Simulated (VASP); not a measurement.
# Pb (Fm-3m) in VASP: a series of runs

The runs below take Pb through relaxation of cell and atoms, single point, with PBEsol+D3(BJ).

All numbers are computed with VASP 6.6.1; they aren't measurements. Logs are shortened: lines on timing, memory, paths and dates and some standing lists are left out, and cuts for length are marked.

### 1 The cell of the first run

Symmetry: Fm-3m, No. 225, cubic system. The conventional cell has a = 4.466 Å, b = 4.466 Å, c = 4.466 Å, α = 90.00°, β = 90.00°, γ = 90.00°. Within 4.2 Å of Pb (site symmetry m-3m) lie 12 Pb at 3.16 Å.

### 2 Relaxation of cell and atoms, PBEsol+D3(BJ), target pressure 25 GPa, at which the enthalpy is minimised

Input file INCAR:

```
SYSTEM = Pb
  PREC = Accurate
  ENCUT = 500
  EDIFF = 1E-7
  ISMEAR = 0
  SIGMA = 0.1
  LREAL = .FALSE.
  LASPH = .TRUE.
  NELM = 120
  ALGO = Normal
  ISIF = 3
  LWAVE = .FALSE.
  LCHARG = .FALSE.
  GGA = PS
  IVDW = 12
  IBRION = 2
  NSW = 70
  EDIFFG = -0.004
  PSTRESS = 250.0
  GGA_COMPAT = .FALSE.
  NELMIN = 4
```

Input file KPOINTS:

```
regular mesh
0
G
  16 16 16
  0 0 0
```

Input file POSCAR:

```
Pb
1.0
    0.0000000000      2.2332474982      2.2332474982
    2.2332474982      0.0000000000      2.2332474982
    2.2332474982      2.2332474982      0.0000000000
Pb
1
Direct
    0.0000000000      0.0000000000      0.0000000000
```

Potentials or basis: VASP PAW PBE potentials, release 64 (Pb_d).

On the command line:

```bash
> cat potpaw_PBE.64/Pb_d/POTCAR > POTCAR
> mpirun -np 1 vasp_std > vasp.out
```

OUTCAR:

```text
SYSTEM = Pb
   PREC = Accurate
   ENCUT = 500
   EDIFF = 1E-7
   ISMEAR = 0
   LREAL = .FALSE.
   LASPH = .TRUE.
   NELM = 120
   ISIF = 3
   GGA = PS
   IVDW = 12
   IBRION = 2
   NSW = 70
   EDIFFG = -0.004
   PSTRESS = 250.0
   NELMIN = 4
 IVDW          = 12

 ion  position               nearest neighbor table
   1  0.000  0.000  0.000-

  LATTYP: Found a face centered cubic cell.
 ALAT       =     4.4664949964

  Lattice vectors:

 A1 = (   0.0000000000,   2.2332474982,   2.2332474982)
 A2 = (   2.2332474982,   0.0000000000,   2.2332474982)
 A3 = (   2.2332474982,   2.2332474982,   0.0000000000)

Analysis of symmetry for initial positions (statically):
=====================================================================
 Subroutine PRICEL returns:
 Original cell was already a primitive cell.

 Routine SETGRP: Setting up the symmetry group for a
 face centered cubic supercell.

 Subroutine GETGRP returns: Found 48 space group operations
 (whereof 48 operations were pure point group operations)
 out of a pool of 48 trial point group operations.

The static configuration has the point symmetry O_h .

Analysis of symmetry for dynamics (positions and initial velocities):
=====================================================================
 Subroutine PRICEL returns:
 Original cell was already a primitive cell.

 Routine SETGRP: Setting up the symmetry group for a
 face centered cubic supercell.

 Subroutine GETGRP returns: Found 48 space group operations
 (whereof 48 operations were pure point group operations)
 out of a pool of 48 trial point group operations.

The dynamic configuration has the point symmetry O_h .

 Subroutine INISYM returns: Found 48 space group operations
 (whereof 48 operations are pure point group operations),
 and found     1 'primitive' translations

----------------------------------------------------------------------------------------

                                     Primitive cell

  volume of cell :      22.2762

  direct lattice vectors                    reciprocal lattice vectors
     0.000000000  2.233247498  2.233247498    -0.223889202  0.223889202  0.223889202
     2.233247498  0.000000000  2.233247498     0.223889202 -0.223889202  0.223889202
     2.233247498  2.233247498  0.000000000     0.223889202  0.223889202 -0.223889202

  length of vectors
     3.158288900  3.158288900  3.158288900     0.387787473  0.387787473  0.387787473

  position of ions in fractional coordinates (direct lattice)
     0.000000000  0.000000000  0.000000000

  ion indices of the primitive-cell ions
   primitive index   ion index
[... 64 lines left out ...]
   PREC   = accura    normal or accurate (medium, high low for compatibility)
   ISTART =      0    job   : 0-new  1-cont  2-samecut
   ICHARG =      2    charge: 1-file 2-atom 10-const
   ISPIN  =      1    spin polarized calculation?
   LNONCOLLINEAR =      F non collinear calculations
   LSORBIT =      F    spin-orbit coupling
   LASPH  =      T    aspherical Exc in radial PAW
   ENCUT  =  500.0 eV  36.75 Ry    6.06 a.u.   5.76  5.76  5.76*2*pi/ulx,y,z
   NELM   =    120;   NELMIN=  4; NELMDL= -5     # of ELM steps
   EDIFF  = 0.1E-06   stopping-criterion for ELM
   LREAL  =      F    real-space projection
   EDIFFG = -.4E-02   stopping-criterion for IOM
   NSW    =     70    number of steps for IOM
   IBRION =      2    ionic relax: 0-MD 1-quasi-New 2-CG
   NFREE  =      1    steps in history (QN), initial steepest desc. (CG)
   ISIF   =      3    stress and relaxation
   ISYM   =      2    0-nonsym 1-usesym 2-fastsym
   POTIM  = 0.5000    time-step for ionic-motion
   TEBEG  =    0.0;   TEEND  =   0.0 temperature during run
   PSTRESS=  250.0 pullay stress
   NELECT =      14.0000    total number of electrons
   NUPDOWN=      -1.0000    fix difference up-down
   EMIN   =  10.00;   EMAX   =-10.00  energy-range for DOS
   EFERMI =   0.00;   METHOD = LEGACY
   ISMEAR =     0;   SIGMA  =   0.10  broadening in eV -4-tet -1-fermi 0-gaus
   EFERMI_NEDOS =   21; number of points for ismear=-14 and -15
   IALGO  =     38    algorithm
   IMIX   =      4    mixing-type and parameters
     AMIX     =   0.40;   BMIX     =  1.00
     AMIX_MAG =   1.60;   BMIX_MAG =  1.00
  volume/ion in A,a.u.               =      22.28       150.33
  Fermi-wavevector in a.u.,A,eV,Ry     =   1.402288  2.649941 26.754667  1.966413
  Thomas-Fermi vector in A             =   2.525065
   LORBIT       =      0    0 simple, 1 ext, 2 COOP (PROOUT), +10 PAW based schemes
   GGA     = PS    functional components
   LHFCALC =     F    Hartree Fock is set to
   AEXX    =    0.0000 exact exchange contribution
   IVDW    =    12    specifies the selected vdW correction
   LEPSILON=     F    determine dielectric tensor
   LRPA    =     F    only Hartree local field effects (RPA)
 conjugate gradient relaxation of ions
 non-spin polarized calculation
 Gauss-broadening in eV      SIGMA  =   0.10
  energy-cutoff  :      500.00
  volume of cell :       22.28
 maximum number of plane-waves:       588
   NGX = 11   NGY = 11   NGZ = 11

--------------------------------------- Ionic step        1  -------------------------------------------

 number of electron      14.0000000 magnetization

 Free energy of the ion-electron system (eV)
  ---------------------------------------------------
  ext. energy  EPLUGINS =         0.00000000
  ---------------------------------------------------
  free energy    TOTEN  =        -3.46872338 eV

  energy without entropy =       -3.46507023  energy(sigma->0) =       -3.46689680

------------------------ aborting loop because EDIFF is reached ----------------------------------------

 Edisp (eV)   -0.60644

 E8    (eV) :    -0.4436
[... 73 lines left out ...]
--------------------------------------- Ionic step        3  -------------------------------------------

 number of electron      14.0000000 magnetization

 Free energy of the ion-electron system (eV)
  ---------------------------------------------------
  ext. energy  EPLUGINS =         0.00000000
  ---------------------------------------------------
  free energy    TOTEN  =        -3.46636750 eV

  energy without entropy =       -3.46271173  energy(sigma->0) =       -3.46453962

 E-fermi :  11.3575     XC(G=0): -11.9189

 val. band max:       11.3477647430   @ k =   0.4375   0.3125   0.1250
 cond. band min:      11.3583168840   @ k =   0.3750   0.1875   0.0625
 fundamental gap:      0.0105521410
 Fermi energy:        11.3575134461

 k-point     1 :       0.0000    0.0000    0.0000
  band No.  band energies     occupation
      1      -6.2883      2.00000
      2      -6.2883      2.00000
      3      -6.2883      2.00000
      4      -5.9391      2.00000
      5      -5.9391      2.00000
      6      -3.1783      2.00000
      7      20.8615      0.00000
      8      21.0959      0.00000
      9      21.0959      0.00000
     10      21.0959      0.00000
     11      26.2749      0.00000
[... 309 lines left out ...]
 k-point    24 :      -0.0625    0.0625    0.0000
  band No.  band energies     occupation
      1      -6.3008      2.00000
      2      -6.2582      2.00000
      3      -6.2460      2.00000
      4      -5.9585      2.00000
      5      -5.9286      2.00000
      6      -2.9056      2.00000
      7      18.9075      0.00000
      8      19.4429      0.00000
      9      21.2656      0.00000
     10      21.3846      0.00000
     11      25.4976      0.00000

 [... further k-points ...]

------------------------ aborting loop because EDIFF is reached ----------------------------------------

 Edisp (eV)   -0.60680

 E8    (eV) :    -0.4439
[... 28 lines left out ...]
  energy  without entropy=       -4.0695068310  energy(sigma->0) =       -4.07133472

  enthalpy is  TOTEN    =        -0.5992445141 eV   P V=        3.4739180949

 reached required accuracy - stopping structural energy minimisation
```

OSZICAR:

```text
N       E                     dE             d eps       ncg     rms          rms(c)
DAV:   1     0.999717544913E+02    0.99972E+02   -0.74205E+03  3252   0.160E+03
DAV:   2     0.350800405190E+00   -0.99621E+02   -0.97297E+02  3298   0.333E+02
DAV:   3    -0.343074623968E+01   -0.37815E+01   -0.37562E+01  3793   0.775E+01
DAV:   4    -0.350603100638E+01   -0.75285E-01   -0.75252E-01  3879   0.108E+01
[... 18 lines left out ...]
DAV:   2    -0.346640044556E+01    0.22062E-03   -0.42722E-04  3709   0.515E-01    0.295E-02
DAV:   3    -0.346636862903E+01    0.31817E-04   -0.12021E-04  4329   0.262E-01    0.227E-03
DAV:   4    -0.346636812962E+01    0.49941E-06   -0.17158E-06  3415   0.156E-02    0.133E-03
DAV:   5    -0.346636753752E+01    0.59210E-06   -0.67392E-07  3340   0.772E-03    0.648E-04
DAV:   6    -0.346636750455E+01    0.32966E-07   -0.25780E-08  1877   0.317E-03
   3 F= -.59924451E+00 E0= -.59741663E+00  d E =-.366530E-05
```

Wall time 33 s (1 thread of Intel Xeon (Emerald Rapids), shared host); peak memory 0.17 GiB.

What came out:

- Free energy: -4.0732 eV
- Relaxed volume: 22.26 Å³/atom
- Relaxed cell: a = 3.158 Å, b = 3.158 Å, c = 3.158 Å, α = 60.00°, β = 60.00°, γ = 60.00°
- Space group after relaxing (to 0.1 Å): Fm-3m (No. 225)
- Energy change on relaxing (the run minimises the enthalpy): +2.0 meV/atom
- Ionic steps: 3
- Pressure after relaxing: 25.0 GPa
- Band gap on the k mesh: zero (bands 7 and 8 overlap by 12.02 eV)
- Dispersion energy per atom: -0.607 eV

The path:
```csv
step,energy change (eV),largest force (eV/Å),pressure (GPa),volume (Å³)
1,0.0000,0.0000,24.91,22.28
2,0.0063,0.0000,25.20,22.24
3,0.0020,0.0000,25.00,22.26
```

Final structure:
```xyz
1
Lattice="0.0000 2.2328 2.2328 2.2328 0.0000 2.2328 2.2328 2.2328 0.0000" Properties=species:S:1:pos:R:3 pbc="T T T"
Pb    0.0000    0.0000    0.0000
```

Caveat: the cell is relaxed towards a set pressure, so the run minimises the enthalpy, not the energy; the PAW data sets were made with another functional, which shifts forces and pressure a little; spin-orbit coupling is left out, which moves the levels of the heavy elements.

### 3 Single point, PBEsol+D3(BJ)

This run uses another cell than the first one, of 23.24 Å³/atom.

Input file INCAR:

```
ALGO = Normal
EDIFF = 1E-6
ENCUT = 500
GGA = PS
GGA_COMPAT = F
ISIF = 2
ISMEAR = 0
IVDW = 12
LASPH = T
LCHARG = F
LREAL = F
LWAVE = F
NBANDS = 13
NELM = 120
PREC = Accurate
SIGMA = 0.1
```

Input file KPOINTS:

```
k-points
0
Gamma
  16 16 16
```

Input file POSCAR:

```
Pb
1.0
    0.0000000000      2.2649243600      2.2649243600
    2.2649243600      0.0000000000      2.2649243600
    2.2649243600      2.2649243600      0.0000000000
Pb
1
Direct
    0.0000000000      0.0000000000      0.0000000000
```

Potentials or basis: VASP PAW PBE potentials, release 64 (Pb_d).

On the command line:

```bash
> cat potpaw_PBE.64/Pb_d/POTCAR > POTCAR
> mpirun -np 1 vasp_std > vasp.out
```

It took 18 s on 1 thread of Intel Xeon (Emerald Rapids), shared host; peak memory 0.17 GiB.

The run converged. Its results:

```yaml
Free_energy: -4.2058 eV
Pressure: 18.6 GPa
Band_gap_on_the_k_mesh: zero (bands 7 and 8 overlap by 11.83 eV)
Dispersion_energy_per_atom: -0.581 eV
```

Levels at points of the mesh, in eV from the Fermi level:
| k point | band 3 | band 4 | band 5 | band 6 | band 7 | band 8 | band 9 | band 10 | band 11 | band 12 |
| --- | --- | --- | --- | --- | --- | --- | --- | --- | --- | --- |
| (0.00, 0.00, 0.00) | -17.51 | -17.20 | -17.20 | -14.08 | 9.43 | 9.43 | 9.43 | 9.59 | 14.50 | 14.54 |
| (0.50, 0.00, 0.00) | -17.49 | -16.92 | -16.92 | -8.58 | -5.90 | 6.98 | 6.98 | 9.07 | 12.07 | 12.83 |
| (0.50, 0.50, 0.00) | -16.94 | -16.85 | -16.85 | -6.45 | -4.67 | 2.12 | 2.12 | 6.19 | 7.51 | 19.54 |

Caveat: the cell stands under pressure; the PAW data sets were made with another functional, which shifts forces and pressure a little; spin-orbit coupling is left out, which moves the levels of the heavy elements.

### 4 Single point, PBEsol+D3(BJ)

Input file INCAR:

```
SYSTEM = Pb
PREC = Accurate ; ENCUT = 500
EDIFF = 1E-6 ; ISMEAR = 0
SIGMA = 0.1 ; LREAL = .False.
LASPH = .True. ; NELM = 120
ALGO = Normal ; ISIF = 2
LWAVE = .False. ; LCHARG = .False.
GGA = PS ; IVDW = 12
NBANDS = 13 ; GGA_COMPAT = .False.
```

Input file KPOINTS:

```
regular mesh
0
Gamma
  16 16 16
  0 0 0
```

Input file POSCAR:

```
Pb
1.0
    0.0000000000      2.2332474982      2.2332474982
    2.2332474982      0.0000000000      2.2332474982
    2.2332474982      2.2332474982      0.0000000000
Pb
1
Direct
    0.0000000000      0.0000000000      0.0000000000
```

Potentials or basis: VASP PAW PBE potentials, release 64 (Pb_d).

On the command line:

```bash
> cat potpaw_PBE.64/Pb_d/POTCAR > POTCAR
> mpirun -np 1 vasp_std > vasp.out
```

OUTCAR:

```text
SYSTEM = Pb
   PREC = Accurate
   ENCUT = 500
   EDIFF = 1E-6
   ISMEAR = 0
   LREAL = .False.
   LASPH = .True.
   NELM = 120
   ISIF = 2
   GGA = PS
   IVDW = 12
 IVDW          = 12

 ion  position               nearest neighbor table
   1  0.000  0.000  0.000-

  LATTYP: Found a face centered cubic cell.
 ALAT       =     4.4664949964

  Lattice vectors:

 A1 = (   0.0000000000,   2.2332474982,   2.2332474982)
 A2 = (   2.2332474982,   0.0000000000,   2.2332474982)
 A3 = (   2.2332474982,   2.2332474982,   0.0000000000)

Analysis of symmetry for initial positions (statically):
=====================================================================
 Subroutine PRICEL returns:
 Original cell was already a primitive cell.

 Routine SETGRP: Setting up the symmetry group for a
 face centered cubic supercell.

 Subroutine GETGRP returns: Found 48 space group operations
 (whereof 48 operations were pure point group operations)
 out of a pool of 48 trial point group operations.

The static configuration has the point symmetry O_h .

Analysis of symmetry for dynamics (positions and initial velocities):
=====================================================================
 Subroutine PRICEL returns:
[... 171 lines left out ...]
      8      21.0826      0.00000
      9      21.0826      0.00000
     10      21.0826      0.00000
     11      26.2604      0.00000
     12      26.2604      0.00000
     13      26.2697      0.00000
[... 354 lines left out ...]
  band No.  band energies     occupation
      1      -6.3082      2.00000
      2      -6.2656      2.00000
      3      -6.2535      2.00000
      4      -5.9665      2.00000
      5      -5.9366      2.00000
      6      -2.9088      2.00000
      7      18.8947      0.00000
      8      19.4313      0.00000
      9      21.2556      0.00000
     10      21.3708      0.00000
     11      25.4855      0.00000
     12      26.2837      0.00000
     13      26.7534      0.00000

 [... further k-points ...]

------------------------ aborting loop because EDIFF is reached ----------------------------------------

 Edisp (eV)   -0.60644

 E8    (eV) :    -0.4436

  FORCE on cell =-STRESS in cart. coord.  units (eV):
  Direction    XX          YY          ZZ          XY          YZ          ZX
  --------------------------------------------------------------------------------------
  -------------------------------------------------------------------------------------
  Total       3.46199     3.46199     3.46199     0.00000     0.00000     0.00000
  in kB     248.99768   248.99768   248.99768     0.00000     0.00000     0.00000
  external pressure =      249.00 kB  Pullay stress =        0.00 kB

 VOLUME and BASIS-vectors are now :
 -----------------------------------------------------------------------------
  energy-cutoff  :      500.00
  volume of cell :       22.28
      direct lattice vectors                 reciprocal lattice vectors
     0.000000000  2.233247498  2.233247498    -0.223889202  0.223889202  0.223889202
     2.233247498  0.000000000  2.233247498     0.223889202 -0.223889202  0.223889202
     2.233247498  2.233247498  0.000000000     0.223889202  0.223889202 -0.223889202

 POSITION                                       TOTAL-FORCE (eV/Angst)
 -----------------------------------------------------------------------------------
      0.00000      0.00000      0.00000         0.000000     -0.000000     -0.000000
 -----------------------------------------------------------------------------------
    total drift:                               -0.000000      0.000000     -0.000000

  FREE ENERGIE OF THE ION-ELECTRON SYSTEM (eV)
  ---------------------------------------------------
  free  energy   TOTEN  =        -4.0751625967 eV

  energy  without entropy=       -4.0715094401  energy(sigma->0) =       -4.07333602
```

OSZICAR:

```text
N       E                     dE             d eps       ncg     rms          rms(c)
DAV:   1     0.105756507623E+03    0.10576E+03   -0.71055E+03  3885   0.137E+03
DAV:   2     0.111047143562E+01   -0.10465E+03   -0.10103E+03  4025   0.325E+02
DAV:   3    -0.341427234298E+01   -0.45247E+01   -0.45047E+01  4631   0.722E+01
DAV:   4    -0.350518693631E+01   -0.90915E-01   -0.90891E-01  4636   0.101E+01
DAV:   5    -0.350890800612E+01   -0.37211E-02   -0.37210E-02  5179   0.196E+00    0.106E+00
DAV:   6    -0.347935322502E+01    0.29555E-01   -0.26926E-02  4793   0.349E+00    0.496E-01
DAV:   7    -0.346954004922E+01    0.98132E-02   -0.12084E-02  5524   0.212E+00    0.988E-02
DAV:   8    -0.346872850990E+01    0.81154E-03   -0.69218E-04  5775   0.455E-01    0.812E-03
DAV:   9    -0.346872470373E+01    0.38062E-05   -0.90124E-06  4963   0.560E-02    0.517E-03
DAV:  10    -0.346872334580E+01    0.13579E-05   -0.35740E-07  3265   0.884E-03    0.252E-04
DAV:  11    -0.346872338600E+01   -0.40202E-07   -0.94870E-08  2770   0.529E-03
   1 F= -.40751626E+01 E0= -.40733360E+01  d E =-.365316E-02
```

It took 12 s on 1 thread of Intel Xeon (Emerald Rapids), shared host; peak memory 0.17 GiB.

Results:

```
Free energy                : -4.0752 eV
Pressure                   : 24.9 GPa
Band gap on the k mesh     : zero (bands 7 and 8 overlap by 12.02 eV)
Dispersion energy per atom : -0.606 eV
```

Caveat: the cell stands under pressure; the PAW data sets were made with another functional, which shifts forces and pressure a little; spin-orbit coupling is left out, which moves the levels of the heavy elements.

### 5 Summary

| task | cell | gap on the mesh (eV) | pressure (GPa) |
| --- | --- | --- | --- |
| relaxation of cell and atoms | relaxed to 25 GPa from a = 3.158 Å, angles 60.0°, 1 atom | none | 25.0 |
| single point | a = 3.203 Å, angles 60.0°, 1 atom | none | 18.6 |
| single point | a = 3.158 Å, angles 60.0°, 1 atom | none | 24.9 |

Alike in all rows: level PBEsol+D3(BJ); potentials or basis VASP PAW PBE potentials, release 64 (Pb_d); no spin polarisation; k mesh 16 × 16 × 16; cutoff (eV) 500; smearing gaussian 0.1 eV.

Caveats: the PAW data sets were made with another functional, which shifts forces and pressure a little; spin-orbit coupling is left out, which moves the levels of the heavy elements; the cell stands under pressure (at least some runs); the cell is relaxed towards a set pressure, so the run minimises the enthalpy, not the energy (at least some runs).

Absolute energies hang on the potentials; compare differences alone.

The gap in the log of VASP goes by the Fermi energy; the results here count the filled bands.